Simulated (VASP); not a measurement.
# ZrS2 in VASP: further runs

ZrS2 is run at these levels: PBE+D3(BJ), r2SCAN; tasks: single point.

Program: VASP 6.6.1. These are calculated values, not measurements. Logs are shortened: lines on timing, memory, paths and dates and some standing lists are left out, and cuts for length are marked.

### 1 The cell of the first run

The cell holds a slab with vacuum, 3 atoms: a = 3.904 Å, b = 3.904 Å, c = 32.000 Å, α = 90.00°, β = 90.00°, γ = 120.00°.

### 2 Single point, PBE+D3(BJ) (biaxial strain +0.070, then relaxed in part)

Contents of INCAR:

```
SYSTEM = ZrS2
PREC = Accurate
ENCUT = 400
EDIFF = 1E-6
ISMEAR = 0
SIGMA = 0.02
LREAL = .False.
LASPH = .True.
NELM = 120
ALGO = Normal
ISIF = 2
LWAVE = .False.
LCHARG = .False.
LDIPOL = .True.
IDIPOL = 3
DIPOL = 0.5 0.5 0.500
GGA = PE
IVDW = 12
NBANDS = 19
GGA_COMPAT = .False.
NELMDL = -8
```

Contents of KPOINTS:

```
Automatic mesh
0
Gamma
  9 9 1
  0 0 0
```

Contents of POSCAR:

```
ZrS2
1.0
    3.9044036943      0.0000000000      0.0000000000
   -1.9522018471      3.3813127859      0.0000000000
    0.0000000000      0.0000000000     32.0000000000
Zr S
1 2
Direct
    0.0000000000      0.0000000000      0.5000000000
    0.3333333333      0.6666666667      0.5416491606
    0.6666666667      0.3333333333      0.4583508394
```

Potentials or basis: VASP PAW PBE potentials, release 64 (Zr_sv, S).

Command:

```sh
$ cat potpaw_PBE.64/Zr_sv/POTCAR potpaw_PBE.64/S/POTCAR > POTCAR
$ mpirun -np 1 vasp_std > vasp.out
```

OUTCAR:

```text
SYSTEM = ZrS2
   PREC = Accurate
   ENCUT = 400
   EDIFF = 1E-6
   ISMEAR = 0
   LREAL = .False.
   LASPH = .True.
   NELM = 120
   ISIF = 2
   GGA = PE
   IVDW = 12
   NELMDL = -8
 IVDW          = 12

 ion  position               nearest neighbor table
   1  0.000  0.000  0.500-   2 2.62   3 2.62   2 2.62   3 2.62   3 2.62   2 2.62
   2  0.333  0.667  0.542-   1 2.62   1 2.62   1 2.62
   3  0.667  0.333  0.458-   1 2.62   1 2.62   1 2.62

  LATTYP: Found a hexagonal cell.
 ALAT       =     3.9044036943
 C/A-ratio  =     8.1958738147

  Lattice vectors:

 A1 = (   3.9044036943,   0.0000000000,   0.0000000000)
 A2 = (  -1.9522018471,   3.3813127859,   0.0000000000)
 A3 = (   0.0000000000,   0.0000000000,  32.0000000000)

Analysis of symmetry for initial positions (statically):
=====================================================================
 Subroutine PRICEL returns:
 Original cell was already a primitive cell.

 Routine SETGRP: Setting up the symmetry group for a
 hexagonal supercell.

 Subroutine GETGRP returns: Found 12 space group operations
 (whereof 12 operations were pure point group operations)
 out of a pool of 24 trial point group operations.

The static configuration has the point symmetry D_3d.

Analysis of symmetry for dynamics (positions and initial velocities):
=====================================================================
 Subroutine PRICEL returns:
 Original cell was already a primitive cell.

 Routine SETGRP: Setting up the symmetry group for a
 hexagonal supercell.

 Subroutine GETGRP returns: Found 12 space group operations
 (whereof 12 operations were pure point group operations)
 out of a pool of 24 trial point group operations.

The dynamic configuration has the point symmetry D_3d.

 Subroutine INISYM returns: Found 12 space group operations
 (whereof 12 operations are pure point group operations),
 and found     1 'primitive' translations

----------------------------------------------------------------------------------------

                                     Primitive cell

  volume of cell :     422.4643

  direct lattice vectors                    reciprocal lattice vectors
     3.904403694  0.000000000  0.000000000     0.256121057  0.147871561  0.000000000
    -1.952201847  3.381312786  0.000000000     0.000000000  0.295743122  0.000000000
     0.000000000  0.000000000 32.000000000     0.000000000  0.000000000  0.031250000

  length of vectors
     3.904403694  3.904403694 32.000000000     0.295743122  0.295743122  0.031250000

  position of ions in fractional coordinates (direct lattice)
     0.000000000  0.000000000  0.500000000
     0.333333333  0.666666667  0.541649161
     0.666666667  0.333333333  0.458350839

  ion indices of the primitive-cell ions
   primitive index   ion index
                 1           1
                 2           2
                 3           3

----------------------------------------------------------------------------------------

 KPOINTS: Automatic mesh

Automatic generation of k-mesh.
 Grid dimensions read from file:
 generate k-points for:    9    9    1

 Generating k-lattice:

  Cartesian coordinates                     Fractional coordinates (reciprocal lattice)
     0.028457895  0.016430173  0.000000000     0.111111111  0.000000000  0.000000000
     0.000000000  0.032860347  0.000000000     0.000000000  0.111111111  0.000000000
     0.000000000  0.000000000  0.031250000     0.000000000  0.000000000  1.000000000

  Length of vectors
     0.032860347  0.032860347  0.031250000

  Shift w.r.t. Gamma in fractional coordinates (k-lattice)
     0.000000000  0.000000000  0.000000000

 Subroutine IBZKPT returns following result:
 ===========================================

 Found     12 irreducible k-points:

 Following reciprocal coordinates:
            Coordinates               Weight
  0.000000  0.000000  0.000000      1.000000
  0.111111  0.000000  0.000000      6.000000
  0.222222  0.000000  0.000000      6.000000
  0.333333  0.000000  0.000000      6.000000
  0.444444  0.000000  0.000000      6.000000
  0.111111  0.111111  0.000000      6.000000
  0.222222  0.111111  0.000000     12.000000
  0.333333  0.111111  0.000000     12.000000
  0.444444  0.111111  0.000000      6.000000
  0.222222  0.222222  0.000000      6.000000
  0.333333  0.222222  0.000000     12.000000
  0.333333  0.333333  0.000000      2.000000
   k-points           NKPTS =     12   k-points in BZ     NKDIM =     12   number of bands    NBANDS=     19
   number of dos      NEDOS =    301   number of ions     NIONS =      3
   total plane-waves  NPLWV = 164640
   dimension x,y,z NGX =    28 NGY =   28 NGZ =  210
   dimension x,y,z NGXF=    56 NGYF=   56 NGZF=  420
   ions per type =               1   2
   NGX,Y,Z   is equivalent  to a cutoff of  11.92, 11.92, 10.91 a.u.
   NGXF,Y,Z  is equivalent  to a cutoff of  23.84, 23.84, 21.82 a.u.
 SYSTEM =  ZrS2
   PREC   = accura    normal or accurate (medium, high low for compatibility)
   ISTART =      0    job   : 0-new  1-cont  2-samecut
   ICHARG =      2    charge: 1-file 2-atom 10-const
   ISPIN  =      1    spin polarized calculation?
   LNONCOLLINEAR =      F non collinear calculations
   LSORBIT =      F    spin-orbit coupling
   LASPH  =      T    aspherical Exc in radial PAW
   ENCUT  =  400.0 eV  29.40 Ry    5.42 a.u.   6.37  6.37 52.18*2*pi/ulx,y,z
   NELM   =    120;   NELMIN=  2; NELMDL= -8     # of ELM steps
   EDIFF  = 0.1E-05   stopping-criterion for ELM
   LREAL  =      F    real-space projection
[... 7 lines left out ...]
   TEBEG  =    0.0;   TEEND  =   0.0 temperature during run
   PSTRESS=    0.0 pullay stress
   NELECT =      24.0000    total number of electrons
   NUPDOWN=      -1.0000    fix difference up-down
   EMIN   =  10.00;   EMAX   =-10.00  energy-range for DOS
   EFERMI =   0.00;   METHOD = LEGACY
   ISMEAR =     0;   SIGMA  =   0.02  broadening in eV -4-tet -1-fermi 0-gaus
   EFERMI_NEDOS =   21; number of points for ismear=-14 and -15
   IALGO  =     38    algorithm
   IMIX   =      4    mixing-type and parameters
     AMIX     =   0.40;   BMIX     =  1.00
     AMIX_MAG =   1.60;   BMIX_MAG =  1.00
  volume/ion in A,a.u.               =     140.82       950.31
  Fermi-wavevector in a.u.,A,eV,Ry     =   0.629335  1.189271  5.388758  0.396063
  Thomas-Fermi vector in A             =   1.691589
   LORBIT       =      0    0 simple, 1 ext, 2 COOP (PROOUT), +10 PAW based schemes
   GGA     = PE    functional components
   LHFCALC =     F    Hartree Fock is set to
   AEXX    =    0.0000 exact exchange contribution
   IVDW    =    12    specifies the selected vdW correction
   LEPSILON=     F    determine dielectric tensor
   LRPA    =     F    only Hartree local field effects (RPA)
 non-spin polarized calculation
 Gauss-broadening in eV      SIGMA  =   0.02
  energy-cutoff  :      400.00
  volume of cell :      422.46
 maximum number of plane-waves:      7717
 NGX is ok and might be reduce to    28
   NGX = 13   NGY = 13   NGZ =105

 dipolmoment           0.000000      0.000000      0.000000 electrons x Angstroem

 number of electron      23.9999997 magnetization

 dipolmoment           0.000000      0.000000     -0.000000 electrons x Angstroem

 Free energy of the ion-electron system (eV)
  ---------------------------------------------------
  ext. energy  EPLUGINS =         0.00000000
  ---------------------------------------------------
  free energy    TOTEN  =       -21.22660797 eV

  energy without entropy =      -21.22660797  energy(sigma->0) =      -21.22660797

 E-fermi :  -4.6550     XC(G=0):  -1.9283

 val. band max:       -4.8297532688   @ k =   0.1111   0.1111   0.0000
 cond. band min:      -3.1984607858   @ k =   0.0000   0.0000   0.0000
 fundamental gap:      1.6312924830
 Fermi energy:        -4.6550104637

 k-point     1 :       0.0000    0.0000    0.0000
  band No.  band energies     occupation
      1     -53.9447      2.00000
      2     -31.9676      2.00000
      3     -31.8338      2.00000
      4     -31.8338      2.00000
      5     -16.8386      2.00000
      6     -15.6298      2.00000
[... 11 lines left out ...]
     18       0.6861      0.00000
     19       1.2909      0.00000

 k-point     2 :       0.1111    0.0000    0.0000
  band No.  band energies     occupation
      1     -53.9437      2.00000
      2     -31.9644      2.00000
      3     -31.8504      2.00000
      4     -31.8374      2.00000
      5     -16.7387      2.00000
      6     -15.6625      2.00000
[... 11 lines left out ...]
     18       0.9903      0.00000
     19       1.5967      0.00000

 k-point     3 :       0.2222    0.0000    0.0000
  band No.  band energies     occupation
      1     -53.9414      2.00000
      2     -31.9564      2.00000
      3     -31.8919      2.00000
      4     -31.8464      2.00000
      5     -16.4775      2.00000
      6     -15.7407      2.00000
[... 11 lines left out ...]
     18       1.6502      0.00000
     19       2.0679      0.00000

 k-point     4 :       0.3333    0.0000    0.0000
  band No.  band energies     occupation
      1     -53.9387      2.00000
      2     -31.9492      2.00000
      3     -31.9366      2.00000
      4     -31.8566      2.00000
      5     -16.1828      2.00000
      6     -15.7998      2.00000
[... 143 lines left out ...]
     18       2.8029      0.00000
     19       3.0160      0.00000

 k-point    11 :       0.3333    0.2222    0.0000
  band No.  band energies     occupation
      1     -53.9362      2.00000
      2     -31.9512      2.00000
      3     -31.9380      2.00000
      4     -31.8979      2.00000
      5     -15.9204      2.00000
      6     -15.8150      2.00000
[... 11 lines left out ...]
     18       3.0286      0.00000
     19       3.5503      0.00000

 k-point    12 :       0.3333    0.3333    0.0000
  band No.  band energies     occupation
      1     -53.9358      2.00000
      2     -31.9369      2.00000
      3     -31.9293      2.00000
      4     -31.9293      2.00000
      5     -15.8440      2.00000
      6     -15.8440      2.00000
[... 11 lines left out ...]
     18       3.9110      0.00000
     19       4.0944      0.00000

------------------------ aborting loop because EDIFF is reached ----------------------------------------

 vacuum level on the upper side and lower side of the slab       (xc-potential included)        -0.006        -0.006

 Edisp (eV)   -0.65060

 E8    (eV) :    -0.2951

  FORCE on cell =-STRESS in cart. coord.  units (eV):
  Direction    XX          YY          ZZ          XY          YZ          ZX
  --------------------------------------------------------------------------------------
  -------------------------------------------------------------------------------------
  Total      -4.05247    -4.05247    -0.01774    -0.00000     0.00000     0.00000
  in kB     -15.36882   -15.36882    -0.06730    -0.00000     0.00000     0.00000
  external pressure =      -10.27 kB  Pullay stress =        0.00 kB

 VOLUME and BASIS-vectors are now :
 -----------------------------------------------------------------------------
  energy-cutoff  :      400.00
  volume of cell :      422.46
      direct lattice vectors                 reciprocal lattice vectors
     3.904403694  0.000000000  0.000000000     0.256121057  0.147871561  0.000000000
    -1.952201847  3.381312786  0.000000000     0.000000000  0.295743122  0.000000000
     0.000000000  0.000000000 32.000000000     0.000000000  0.000000000  0.031250000

 POSITION                                       TOTAL-FORCE (eV/Angst)
 -----------------------------------------------------------------------------------
      0.00000      0.00000     16.00000        -0.000000      0.000000      0.000000
     -0.00000      2.25421     17.33277        -0.000000      0.000000      0.009102
      1.95220      1.12710     14.66723         0.000000     -0.000000     -0.009102
 -----------------------------------------------------------------------------------
    total drift:                                0.000000     -0.000000     -0.000000

  FREE ENERGIE OF THE ION-ELECTRON SYSTEM (eV)
  ---------------------------------------------------
  free  energy   TOTEN  =       -21.8772069792 eV

  energy  without entropy=      -21.8772069792  energy(sigma->0) =      -21.87720698

 vacuum level on the upper side and lower side of the slab         1.791         1.791
```

Wall time 89 s (1 thread of AMD EPYC 9R45 (Zen 5), shared host); peak memory 0.41 GiB.

What came out:

| Item | Value |
| --- | --- |
| Free energy | -21.8772 eV |
| Largest force | 0.009 eV/Å |
| Band gap on the k mesh | 1.63 eV (least direct gap 1.72 eV) |
| Dispersion energy per atom | -0.217 eV |

Forces in eV/Å, atoms in the order of the input:
```
Zr   0.000  0.000  0.000
S    0.000  0.000  0.009
S    0.000  0.000 -0.009
```

Levels at points of the mesh, in eV from the valence-band top:
```tsv
k point	band 9	band 10	band 11	band 12	band 13	band 14	band 15	band 16
(0.00, 0.00, 0.00)	-2.75	-0.36	-0.09	-0.09	1.63	1.63	2.85	5.36
```

Caveat: the cell differs from its parent crystal (biaxial strain +0.070, then relaxed in part).

### 3 Single point, r2SCAN

This run uses another cell than the first one.

Contents of POSCAR:

```
ZrS2
1.0
    3.6489754152      0.0000000000      0.0000000000
   -1.8244877076      3.1601054074      0.0000000000
    0.0000000000      0.0000000000     32.0000000000
Zr S
1 2
Direct
    0.0000000000      0.0000000000      0.5000000000
    0.3333333333      0.6666666667      0.5455814630
    0.6666666667      0.3333333333      0.4544185370
```

Contents of INCAR.step1:

```
PREC = Accurate
ENCUT = 440
ISMEAR = 0
SIGMA = 0.02
LREAL = F
LASPH = T
NELM = 120
LDIPOL = T
IDIPOL = 3
DIPOL = 0.5 0.5 0.500
NBANDS = 19
GGA = PE
ALGO = Normal
EDIFF = 1E-5
LWAVE = T
LCHARG = F
GGA_COMPAT = F
NELMDL = -8
```

Contents of INCAR.step2:

```
PREC = Accurate
ENCUT = 440
EDIFF = 1E-6
ISMEAR = 0
SIGMA = 0.02
LREAL = F
LASPH = T
NELM = 120
ALGO = Normal
ISIF = 2
LWAVE = F
LCHARG = F
LDIPOL = T
IDIPOL = 3
DIPOL = 0.5 0.5 0.500
METAGGA = R2SCAN
LMIXTAU = T
NBANDS = 19
ISTART = 1
GGA_COMPAT = F
```

Contents of KPOINTS:

```
Automatic mesh
0
Gamma
  9 9 1
```

Potentials or basis: VASP PAW PBE potentials, release 64 (Zr_sv, S).

Command:

```sh
$ cat potpaw_PBE.64/Zr_sv/POTCAR potpaw_PBE.64/S/POTCAR > POTCAR
$ cp INCAR.step1 INCAR
$ mpirun -np 1 vasp_std > vasp.out
$ cp INCAR.step2 INCAR
$ mpirun -np 1 vasp_std > vasp.out
```

Run time: 6.2 min. Hardware: 1 thread of AMD EPYC 9R45 (Zen 5), shared host; peak memory 0.45 GiB.

Results (log left out):

```
Free energy            : -44.1002 eV
Largest force          : 0.039 eV/Å
Band gap on the k mesh : 1.45 eV (least direct gap 2.02 eV)
```

Forces in eV/Å, atoms in the order of the input:
```
Zr   0.000  0.000  0.000
S    0.000  0.000 -0.039
S    0.000  0.000  0.039
```

Levels at points of the mesh, in eV from the valence-band top:
| k point | band 9 | band 10 | band 11 | band 12 | band 13 | band 14 | band 15 | band 16 |
| --- | --- | --- | --- | --- | --- | --- | --- | --- |
| (0.00, 0.00, 0.00) | -2.71 | -0.89 | 0.00 | 0.00 | 2.02 | 2.02 | 2.97 | 5.59 |

Caveat: the PAW data sets were made with another functional, which shifts forces and pressure a little.
